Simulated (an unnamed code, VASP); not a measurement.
One calculation of TeWSe, two programs

```xyz
3
Lattice="3.3094 0.0000 0.0000 -1.6547 2.8661 0.0000 0.0000 0.0000 26.0800" Properties=species:S:1:pos:R:3 pbc="T T T"
Se    1.6547    0.9554    7.5821
W     0.0000    1.9107    9.2114
Te    1.6547    0.9554   11.0914
```

Alike in both runs: task single point; functional LDA; k mesh 12 × 12 × 1; occupations gaussian, width 0.04 eV; no spin polarisation.

|  | VASP | unnamed code |
| --- | --- | --- |
| version | VASP 6.6.1 | unnamed code |
| potentials or method | VASP PAW LDA potentials, release 64 (Se, W_sv, Te) | scalar-relativistic, plane waves, PAW |
| plane-wave cutoff (eV) | 400 | 420 |
| valence electrons in the cell | 26 | 46 |

|  | VASP | unnamed code | unnamed code less VASP |
| --- | --- | --- | --- |
| gap on the k mesh at the Fermi level (eV) | 1.49 | 1.48 | -0.008 |
| least direct gap on the mesh (eV) | 1.75 | 1.74 | -0.002 |
| rms of the force components (eV/Å) | 0.045 | 0.007 | -0.0379 |

The unnamed code warns that its potentials were made for another functional, while VASP's fit it. LDA's correlation is that of Perdew and Zunger in VASP and of Perdew and Wang (1992) in the unnamed code. Atom by atom the forces differ by 0.043 eV/Å (rms over components). VASP's potentials hold 26 valence electrons a cell and the unnamed code's 46, so a difference there can come from the potentials and not from the codes. The unnamed code's warnings: vacuum below fermi, xc potential rough in thin density.

Spin-orbit coupling is off throughout.

How long it took:

|  | VASP | unnamed code |
| --- | --- | --- |
| wall time | not given | 8.5 s |
| run on | 1 core | 2 threads |
| processor | Intel Xeon (Emerald Rapids) | Arm Neoverse V2 |
| launch command | `mpirun -np 1 vasp_std > vasp.out` | `dft run input.yaml --threads 2 --pin off --max-ram 5120MiB --backend cpu --events-out ev --progress --plain --runs-dir out` |

Each time is that of a single run on a host shared with other jobs, which can slow it. A time includes anything else that the run computed. The unnamed code was a development build.
